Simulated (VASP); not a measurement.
Crystal: KCl.

```
K Cl
1.0
     4.34008    0.00000    0.00000
    -2.17004    3.75862    0.00000
     0.00000    0.00000    7.63597
K Cl
2 2
Direct
  0.00000 0.00000 0.00000
  0.00000 0.00000 0.50000
  0.33333 0.66667 0.25000
  0.66667 0.33333 0.75000
```

Base run:

```yaml
Program: VASP 6.6.1
Functional: r2SCAN
Potentials_or_basis: VASP PAW PBE potentials, release 64 (K_sv, Cl)
Cutoff: 550 eV
k_mesh: 6 × 6 × 2
Occupations: gaussian, width 0.01 eV
Spin: no spin polarisation
```

Its results: band gap on the k mesh 5.77 eV; pressure 0.0 GPa.

**Question.** The run is repeated on the same cell with these changes: functional from r2SCAN to PBE; cutoff from 550 eV to 500 eV; k mesh from 6 × 6 × 2 to 3 × 3 × 2. What comes out?

**Answer.** Band gap on the k mesh 5.12 eV; pressure 0.8 GPa.

Several settings changed at once.

Caveats: some runs use coarse meshes; the PAW data sets were made with another functional, which shifts forces and pressure a little (at least some runs).

Wall times with 4 atoms in the input: PBE single point, 28 s; r2SCAN single point, 5.7 min. They ran on one MPI rank of AMD EPYC 7R43 (Zen 3). Launch command: `mpirun -np 1 vasp_std > vasp.out`. Each time covers all that its run computed. The hosts were shared, so the times are rough.
